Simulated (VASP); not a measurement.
# Cd2TeO: single point with PBE

Crystal: Cd2TeO.

```
O Cd Te
1.0
     4.20513    0.00000    0.00000
     0.00000    4.20513    0.00000
     0.00000    0.00000    5.40071
O Cd Te
1 2 1
Direct
  0.00000 0.00000 0.00000
  0.00000 0.50000 0.83989
  0.50000 0.00000 0.16011
  0.50000 0.50000 0.50000
```

```yaml
Program: VASP 6.6.1
Task: single point
Functional: PBE
Potentials_or_basis: VASP PAW PBE potentials, release 64 (O, Cd, Te)
Cutoff: 600 eV
k_mesh: 4 × 4 × 4
Occupations: methfessel-paxton, width 0.05 eV
Spin: no spin polarisation
Dipole_correction: no
Further_INCAR_settings: ALGO = Normal; EDIFF = 1e-06; NBANDS = 26
```

| Item | Value |
| --- | --- |
| Pressure | 2.4 GPa |
| Largest force | 0.108 eV/Å |
| Band gap on the k mesh | zero (bands 18 and 19 overlap by 0.16 eV) |

Forces on the atoms (eV/Å):
```
O    0.000  0.000  0.000
Cd   0.000  0.000 -0.108
Cd   0.000  0.000  0.108
Te   0.000  0.000  0.000
```

Stress tensor (GPa, compression positive):
```
2.63 0.00 0.00
0.00 2.63 0.00
0.00 0.00 2.08
```

Levels at points of the mesh, in eV from the Fermi level:
```tsv
k point	band 15	band 16	band 17	band 18	band 19	band 20	band 21	band 22
(0.00, 0.00, 0.00)	-2.90	-1.03	-0.67	-0.16	-0.16	3.52	3.90	7.16
(0.50, 0.00, 0.00)	-2.40	-2.17	-2.02	-0.18	2.35	2.66	4.43	4.92
(0.50, 0.50, 0.00)	-2.38	-1.80	-1.80	-1.38	1.91	3.17	4.06	4.06
(0.00, 0.00, 0.50)	-2.67	-1.93	-0.28	-0.28	2.57	3.46	4.29	4.89
(0.50, 0.00, 0.50)	-2.39	-1.19	-1.14	0.00	0.42	4.00	4.98	5.86
(0.50, 0.50, 0.50)	-3.00	-2.49	-2.42	-2.42	3.30	3.30	4.49	6.01
```

Run time: 47 s on 1 thread of Intel(R) Xeon(R) Processor (Emerald Rapids), on a shared host, peak memory 0.26 GiB.

Caveat: the k points lie up to 0.37 Å⁻¹ apart; semilocal functionals underestimate gaps, and a narrow one can read as zero; spin-orbit coupling is left out, which moves the levels of the heavy elements.
